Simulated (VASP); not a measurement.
# CoO (Fm-3m) in VASP: single point with PBE+U

Aim: the single point of CoO with PBE+U.

Everything below comes from runs of VASP 6.6.1. Logs are shortened: lines on timing, memory, paths and dates and some standing lists are left out, and cuts for length are marked.

### 1 The cell of the first run

Symmetry: Fm-3m, No. 225, cubic system. The conventional cell has a = 4.263 Å, b = 4.263 Å, c = 4.263 Å, α = 90.00°, β = 90.00°, γ = 90.00°. Co (site symmetry m-3m) has 6 O at 2.13 Å within 2.8 Å. Within 2.8 Å of O (site symmetry m-3m) lie 6 Co at 2.13 Å.

### 2 Single point, PBE+U

Contents of INCAR:

```
PREC = Accurate
ENCUT = 700
EDIFF = 1E-6
ISMEAR = 0
SIGMA = 0.05
LREAL = False
LASPH = True
NELM = 200
ALGO = Normal
ISIF = 2
LWAVE = False
LCHARG = True
LMAXMIX = 4
LDAU = True
LDAUTYPE = 2
LDAUL = 2 -1
LDAUU = 3.3 0
LDAUJ = 0 0
LDAUPRINT = 1
GGA = PE
LELF = True
LVHAR = True
NBANDS = 18
GGA_COMPAT = False
```

Contents of KPOINTS:

```
Automatic mesh
0
Gamma
  10 10 10
```

Contents of POSCAR:

```
CoO
1.0
    0.0000000000      2.1315016559      2.1315016559
    2.1315016559      0.0000000000      2.1315016559
    2.1315016559      2.1315016559      0.0000000000
Co O
1 1
Direct
    0.0000000000      0.0000000000      0.0000000000
    0.5000000000      0.5000000000      0.5000000000
```

Potentials or basis: VASP PAW PBE potentials, release 64 (Co_sv, O).

Command:

```sh
> cat potpaw_PBE.64/Co_sv/POTCAR potpaw_PBE.64/O/POTCAR > POTCAR
> mpirun -np 1 vasp_std > vasp.out
```

OUTCAR:

```text
PREC = Accurate
   ENCUT = 700
   EDIFF = 1E-6
   ISMEAR = 0
   LREAL = False
   LASPH = True
   NELM = 200
   ISIF = 2
   GGA = PE

 ion  position               nearest neighbor table
   1  0.000  0.000  0.000-   2 2.13   2 2.13   2 2.13   2 2.13   2 2.13   2 2.13
   2  0.500  0.500  0.500-   1 2.13   1 2.13   1 2.13   1 2.13   1 2.13   1 2.13

  LATTYP: Found a face centered cubic cell.
 ALAT       =     4.2630033118

  Lattice vectors:

 A1 = (   0.0000000000,   2.1315016559,   2.1315016559)
 A2 = (   2.1315016559,   0.0000000000,   2.1315016559)
 A3 = (   2.1315016559,   2.1315016559,   0.0000000000)

Analysis of symmetry for initial positions (statically):
=====================================================================
 Subroutine PRICEL returns:
 Original cell was already a primitive cell.

 Routine SETGRP: Setting up the symmetry group for a
 face centered cubic supercell.

 Subroutine GETGRP returns: Found 48 space group operations
 (whereof 48 operations were pure point group operations)
 out of a pool of 48 trial point group operations.

The static configuration has the point symmetry O_h .

Analysis of symmetry for dynamics (positions and initial velocities):
=====================================================================
 Subroutine PRICEL returns:
 Original cell was already a primitive cell.

 Routine SETGRP: Setting up the symmetry group for a
 face centered cubic supercell.

 Subroutine GETGRP returns: Found 48 space group operations
 (whereof 48 operations were pure point group operations)
 out of a pool of 48 trial point group operations.

The dynamic configuration has the point symmetry O_h .

 Subroutine INISYM returns: Found 48 space group operations
 (whereof 48 operations are pure point group operations),
 and found     1 'primitive' translations

----------------------------------------------------------------------------------------

                                     Primitive cell

[... 140 lines left out ...]
 -0.0000  0.9087 -0.0000  0.0000 -0.0000
  0.0000 -0.0000  0.3512  0.0000  0.0000
 -0.0000  0.0000  0.0000  0.9087  0.0000
 -0.0000 -0.0000  0.0000  0.0000  0.3512

spin component  2

  0.9087 -0.0000  0.0000 -0.0000 -0.0000
 -0.0000  0.9087 -0.0000  0.0000 -0.0000
  0.0000 -0.0000  0.3512  0.0000  0.0000
 -0.0000  0.0000  0.0000  0.9087  0.0000
 -0.0000 -0.0000  0.0000  0.0000  0.3512

 occupancies and eigenvectors

  o =  0.3512  v =  0.0000 -0.0000 -0.0443  0.0000  0.9990  0.0000  0.0000  0.0000  0.0000  0.0000      0.0000  0.0000  0.0000  0.0000  0.0000  0.0000  0.0000  0.0000  0.0000  0.0000
  o =  0.3512  v =  0.0000  0.0000  0.0000  0.0000  0.0000  0.0000 -0.0000 -0.0443  0.0000  0.9990      0.0000  0.0000  0.0000  0.0000  0.0000  0.0000  0.0000  0.0000  0.0000  0.0000
  o =  0.3512  v =  0.0000  0.0000  0.0000  0.0000  0.0000  0.0000 -0.0000  0.9990 -0.0000  0.0443      0.0000  0.0000  0.0000  0.0000  0.0000  0.0000  0.0000  0.0000  0.0000  0.0000
  o =  0.3512  v =  0.0000 -0.0000  0.9990 -0.0000  0.0443  0.0000  0.0000  0.0000  0.0000  0.0000      0.0000  0.0000  0.0000  0.0000  0.0000  0.0000  0.0000  0.0000  0.0000  0.0000
  o =  0.9087  v =  0.0000 -0.8333 -0.0000  0.5528 -0.0000  0.0000  0.0000  0.0000  0.0000  0.0000      0.0000  0.0000  0.0000  0.0000  0.0000  0.0000  0.0000  0.0000  0.0000  0.0000
  o =  0.9087  v =  0.0000 -0.5528 -0.0000 -0.8333  0.0000  0.0000  0.0000  0.0000  0.0000  0.0000      0.0000  0.0000  0.0000  0.0000  0.0000  0.0000  0.0000  0.0000  0.0000  0.0000
  o =  0.9087  v =  0.0000  0.0000  0.0000  0.0000  0.0000  0.0000 -0.5528 -0.0000 -0.8333  0.0000      0.0000  0.0000  0.0000  0.0000  0.0000  0.0000  0.0000  0.0000  0.0000  0.0000
  o =  0.9087  v =  0.0000  0.0000  0.0000  0.0000  0.0000  0.0000 -0.8333 -0.0000  0.5528 -0.0000      0.0000  0.0000  0.0000  0.0000  0.0000  0.0000  0.0000  0.0000  0.0000  0.0000
  o =  0.9087  v =  1.0000  0.0000  0.0000  0.0000  0.0000  0.0000  0.0000  0.0000  0.0000  0.0000      0.0000  0.0000  0.0000  0.0000  0.0000  0.0000  0.0000  0.0000  0.0000  0.0000
  o =  0.9087  v =  0.0000  0.0000  0.0000  0.0000  0.0000  1.0000  0.0000  0.0000  0.0000  0.0000      0.0000  0.0000  0.0000  0.0000  0.0000  0.0000  0.0000  0.0000  0.0000  0.0000

 number of electron      23.0000015 magnetization

 Free energy of the ion-electron system (eV)
  ---------------------------------------------------
  ext. energy  EPLUGINS =         0.00000000
  ---------------------------------------------------
  free energy    TOTEN  =       -10.17464151 eV

  energy without entropy =      -10.17044757  energy(sigma->0) =      -10.17254454

 E-fermi :   9.0813     XC(G=0): -12.6335

 val. band max:        9.0768538132   @ k =   0.5000   0.3000   0.1000
 cond. band min:       9.0911455897   @ k =  -0.3000   0.3000   0.0000
 fundamental gap:      0.0142917765
 Fermi energy:         9.0812650295

 k-point     1 :       0.0000    0.0000    0.0000
  band No.  band energies     occupation
      1     -85.8550      2.00000
      2     -49.1551      2.00000
      3     -49.1551      2.00000
      4     -49.1550      2.00000
      5     -11.5183      2.00000
      6       5.4881      2.00000
[... 481 lines left out ...]
      5     -10.4783      2.00000
      6       1.9735      2.00000
[... 10 lines left out ...]
     17      24.4816      0.00000
     18      25.2530      0.00000

 [... further k-points ...]

------------------------ aborting loop because EDIFF is reached ----------------------------------------

  FORCE on cell =-STRESS in cart. coord.  units (eV):
  Direction    XX          YY          ZZ          XY          YZ          ZX
  --------------------------------------------------------------------------------------
  -------------------------------------------------------------------------------------
  Total       -2.3117660     -2.3117660     -2.3117660      0.0000000      0.0000000      0.0000000
  in kB     -191.2350284   -191.2350284   -191.2350284      0.0000000      0.0000000      0.0000000
  external PRESSURE =    -191.2350284 kB  Pullay stress =       0.0000000 kB

 VOLUME and BASIS-vectors are now :
 -----------------------------------------------------------------------------
  energy-cutoff  :      700.00
  volume of cell :       19.37
      direct lattice vectors                 reciprocal lattice vectors
     0.000000000  2.131501656  2.131501656    -0.234576407  0.234576407  0.234576407
     2.131501656  0.000000000  2.131501656     0.234576407 -0.234576407  0.234576407
     2.131501656  2.131501656  0.000000000     0.234576407  0.234576407 -0.234576407

 POSITION                                       TOTAL-FORCE (eV/Angst)
 -----------------------------------------------------------------------------------
      0.00000      0.00000      0.00000         0.000000     -0.000000     -0.000000
      2.13150      2.13150      2.13150         0.000000      0.000000      0.000000
 -----------------------------------------------------------------------------------
    total drift:                                0.000000      0.000000      0.000000

  FREE ENERGIE OF THE ION-ELECTRON SYSTEM (eV)
  ---------------------------------------------------
  free  energy   TOTEN  =       -10.1746415079 eV

  energy  without entropy=      -10.1704475739  energy(sigma->0) =      -10.17254454
```

OSZICAR:

```text
N       E                     dE             d eps       ncg     rms          rms(c)
DAV:   1     0.271924210056E+03    0.27192E+03   -0.15386E+04  2088   0.346E+03
DAV:   2     0.381773423324E+01   -0.26811E+03   -0.25874E+03  2442   0.796E+02
DAV:   3    -0.107077754383E+02   -0.14526E+02   -0.14251E+02  2450   0.166E+02
DAV:   4    -0.109030147446E+02   -0.19524E+00   -0.19485E+00  2264   0.172E+01
DAV:   5    -0.109092634796E+02   -0.62487E-02   -0.62486E-02  2250   0.288E+00    0.131E+01
DAV:   6    -0.112811790319E+02   -0.37192E+00   -0.17383E+01  2578   0.862E+01    0.175E+01
DAV:   7    -0.983045058025E+01    0.14507E+01   -0.87734E+00  2196   0.670E+01    0.542E+00
DAV:   8    -0.100996203412E+02   -0.26917E+00   -0.48840E-01  2156   0.966E+00    0.214E+00
DAV:   9    -0.101754738905E+02   -0.75854E-01   -0.10107E-01  2588   0.383E+00    0.410E-01
DAV:  10    -0.101740688035E+02    0.14051E-02   -0.10747E-02  2416   0.196E+00    0.204E-01
DAV:  11    -0.101746375367E+02   -0.56873E-03   -0.12536E-03  2450   0.622E-01    0.710E-02
DAV:  12    -0.101746385118E+02   -0.97508E-06   -0.10264E-04  1908   0.115E-01    0.264E-02
DAV:  13    -0.101746410075E+02   -0.24957E-05   -0.27558E-05  2722   0.104E-01    0.790E-03
DAV:  14    -0.101746415079E+02   -0.50041E-06   -0.26295E-06  1638   0.191E-02
   1 F= -.10174642E+02 E0= -.10172545E+02  d E =-.419393E-02
```

stdout:

```text
POSCAR found type information on POSCAR CoO
 POSCAR found :  2 types and       2 ions
 scaLAPACK will be used
 LDA part: xc-table for (Slater+PW92), standard interpolation
 POSCAR, INCAR and KPOINTS ok, starting setup
 FFT: planning ... GRIDC
 FFT: planning ... GRID_SOFT
 FFT: planning ... GRID
 WAVECAR not read
 entering main loop
```

Wall time 52 s (1 thread of Intel Xeon Platinum 8259CL at 2.50GHz (Skylake/Cascade Lake), shared host); peak memory 0.17 GiB.

Results:

```
Free energy            : -10.1746 eV
Pressure               : -19.1 GPa
Band gap on the k mesh : zero (an odd number of electrons rules out a gap without spin polarisation)
```

Levels at points of the mesh, in eV from the Fermi level:
```
           k point  band 10  band 11  band 12  band 13  band 14  band 15
(0.00, 0.00, 0.00)    -2.91    -2.91    -0.91    -0.91     0.95    16.63
(0.50, 0.00, 0.00)    -2.00    -1.65     1.57     1.57     4.97     9.24
(0.50, 0.50, 0.00)    -1.84    -1.84    -0.47    -0.05     6.12     9.58
```

Eigenvalues of the final occupation matrices:
| site | spin | trace | eigenvalues |
| --- | --- | --- | --- |
| site 1 d | 1 | 3.43 | 0.35 0.35 0.91 0.91 0.91 |
| site 1 d | 2 | 3.43 | 0.35 0.35 0.91 0.91 0.91 |

Caveat: the cell stands under tension; an odd number of electrons without spin polarisation forces a metal; a magnetic or distorted state may lie lower; the run has no spin polarisation; U without spin polarisation on a metal has little footing. Spin polarisation is off, so any magnetic state and its effect on volume and gap are missing.
